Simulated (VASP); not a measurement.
Wanted: the native input for a VASP 6.6.1 run.

- Task: single point
- Functional: PBE
- Potentials or basis: VASP PAW PBE potentials, release 64 (Ge_d, W_sv)
- Cutoff: 500 eV
- k mesh: 6 × 6 × 6
- Occupations: gaussian, width 0.2 eV
- Spin: no spin polarisation
- Dipole correction: no
- Further INCAR settings: ALGO = Normal; EDIFF = 1e-06; NBANDS = 21

The structure of GeW lies in POSCAR:

```
GeW
1.0
    3.1372475957      0.0000000000      0.0000000000
    0.0000000000      3.1372475957      0.0000000000
    0.0000000000      0.0000000000      3.1372475957
Ge W
1 1
Direct
    0.0000000000      0.0000000000      0.0000000000
    0.5000000000      0.5000000000      0.5000000000
```

The cell was generated, and may not be a known phase.

These files were run (other wordings do the same):

INCAR

```
ALGO = Normal
EDIFF = 1E-6
ENCUT = 500
GGA = PE
GGA_COMPAT = F
ISIF = 2
ISMEAR = 0
LASPH = T
LCHARG = F
LREAL = F
LWAVE = F
NBANDS = 21
NELM = 120
PREC = Accurate
SIGMA = 0.2
```

KPOINTS

```
k-points
0
Gamma
  6 6 6
```

Potentials or basis: VASP PAW PBE potentials, release 64 (Ge_d, W_sv).

Command:

```bash
$ cat potpaw_PBE.64/Ge_d/POTCAR potpaw_PBE.64/W_sv/POTCAR > POTCAR
$ mpirun -np 1 vasp_std > vasp.out
```

It gave:

```json
{"Pressure": "0.2 GPa", "Band gap on the k mesh": "zero (bands 14 and 15 overlap by 3.90 eV)"}
```

Caveat: spin-orbit coupling is left out, which moves the levels of the heavy elements.

Wall time 8.6 s on 1 thread of AMD EPYC 7R13 Processor (Zen 3) (shared host), peak memory 0.11 GiB.
